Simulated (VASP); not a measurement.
Input of a VASP 6.6.1 run:

File INCAR:

```
SYSTEM = CaF2
PREC = Accurate
ENCUT = 520
EDIFF = 1E-7
ISMEAR = -1
SIGMA = 0.05
LREAL = Auto
LASPH = .True.
NELM = 100
ALGO = Normal
ISIF = 2
LWAVE = .False.
LCHARG = .False.
NBANDS = 114
```

The input KPOINTS:

```
Automatic mesh
0
Gamma
  2 2 2
  0 0 0
```

File POSCAR:

```
CaF2
1.0
    0.0000000000      5.5177310000      5.5177310000
    5.5177310000      0.0000000000      5.5177310000
    5.5177310000      5.5177310000      0.0000000000
Ca F
8 16
Direct
    0.0015042415     -0.0626344416      0.0253908717
   -0.0158126592     -0.1190434981      0.5730888294
    0.0145802686      0.4023846034      0.0656519863
    0.0274660001      0.4008803619      0.5436383180
    0.5130369712     -0.0803953654      0.0362286599
    0.4945601734     -0.0684429886      0.5128285522
    0.5297739234      0.4214322880      0.0373251251
    0.4997525251      0.4326778525      0.5674071462
    0.1838164999     -0.0004258997      0.1133165064
    0.3661740668      0.2739078799      0.4354416698
    0.0585748019      0.0727110473      0.6865865697
    0.4422470033      0.2449013915      0.9418182945
    0.1663183653      0.4933005977      0.1473794210
    0.3413812670      0.7759801991      0.4764186583
    0.1561420809      0.4796989922      0.6935368904
    0.3907675093      0.7882678587      0.8987118074
    0.6809230098     -0.0045761564      0.1928057022
    0.9245920107      0.2340001714      0.4272136500
    0.6754588073      0.0479544943      0.6404262912
    0.8393214530      0.2840751026      0.9054718325
    0.6232725010      0.5564515559      0.1941287098
    0.9712869294      0.7724189526      0.3709677039
    0.6745526377      0.5655585602      0.6080941604
    0.8774077605      0.7537337358      0.9332278069
```

Potentials or basis: VASP PAW LDA potentials, release 64 (Ca_sv, F).

Run with:

```bash
$ cat potpaw_LDA.64/Ca_sv/POTCAR potpaw_LDA.64/F/POTCAR > POTCAR
$ mpirun -np 1 vasp_std > vasp.out
```

Q: What does it give for the largest force?

A: 2.634 eV/Å.

Q: Estimate the pressure.

A: -2.0 GPa.

Forces on the atoms (eV/Å):
```
Ca  -1.321  1.053  0.071
Ca  -0.634  1.068  1.439
Ca  -0.287  0.054 -0.690
Ca   0.054 -1.169 -0.056
Ca  -1.102  0.442 -0.433
Ca   0.745  1.249 -0.923
Ca   1.595 -1.116 -1.018
Ca  -1.153  0.473 -0.056
F    1.728 -0.437  0.879
F   -0.699  0.289  0.826
F   -1.110  1.635 -0.064
F    0.327 -0.838  0.820
F    0.684  0.298  0.503
F    0.031 -0.181  0.638
F    0.730  0.169 -0.206
F   -1.060  0.037  0.240
F    0.439 -1.157 -0.863
F   -0.334 -1.676  0.952
F    1.234 -1.413 -1.849
F    0.162  1.110  1.294
F   -0.449  0.157 -0.603
F    0.133  0.295 -0.947
F    0.329 -0.276 -0.353
F   -0.042 -0.066  0.401
```

Caveat: the k points lie up to 0.49 Å⁻¹ apart; forces of over 1 eV/Å act on the atoms, so gaps and moduli don't describe the material at rest.

The LDA single point behind this (24 atoms in its input) needed 9.5 min on one MPI rank of Intel Xeon 6975P-C (Granite Rapids). The host was shared, so the time is rough.
